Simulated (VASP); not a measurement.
Runs of VASP 6.6.1 on Yb. The structure is that of space group Fd-3m (No. 227), or close to it. The cells are those of the table. This isn't the form of Yb at room conditions, which is fcc.

| cell | gap on the mesh (eV) | pressure (GPa) |
| --- | --- | --- |
| a = 6.262 Å, angles 60.0°, 2 atoms | none | (a) |
| a = 6.621 Å, angles 60.0°, 2 atoms | none | -0.1 |
| a = 6.705 Å, angles 60.0°, 2 atoms | none | -0.5 |
| a = 6.535 Å, angles 60.0°, 2 atoms | none | 0.0 |
| a = 6.447 Å, angles 60.0°, 2 atoms | none | 0.0 |

Alike in all rows: task single point; level BLYP; potentials or basis VASP PAW PBE potentials, release 64 (Yb); no spin polarisation; k mesh 7 × 7 × 7; cutoff (eV) 520; smearing fermi-dirac 0.1 eV.

Question: Estimate the missing entries.

Answer: (a) -0.4.

Caveats: the PAW data sets were made with another functional, which shifts forces and pressure a little; spin-orbit coupling is left out, which moves the levels of the heavy elements.

A k mesh can miss the band edges, and the runs leave out spin-orbit coupling on Yb.

A gap of «none» marks levels without a gap at the run's occupations.

Cost: 5 timed runs behind this (BLYP single point; inputs of 2 atoms) took 5 to 12 min of wall time each (median 9.1 min), on one MPI rank of Intel Xeon 6975P-C (Granite Rapids). Launch command: `mpirun -np 1 vasp_std > vasp.out`. The hosts were shared with other jobs, which can slow a run.
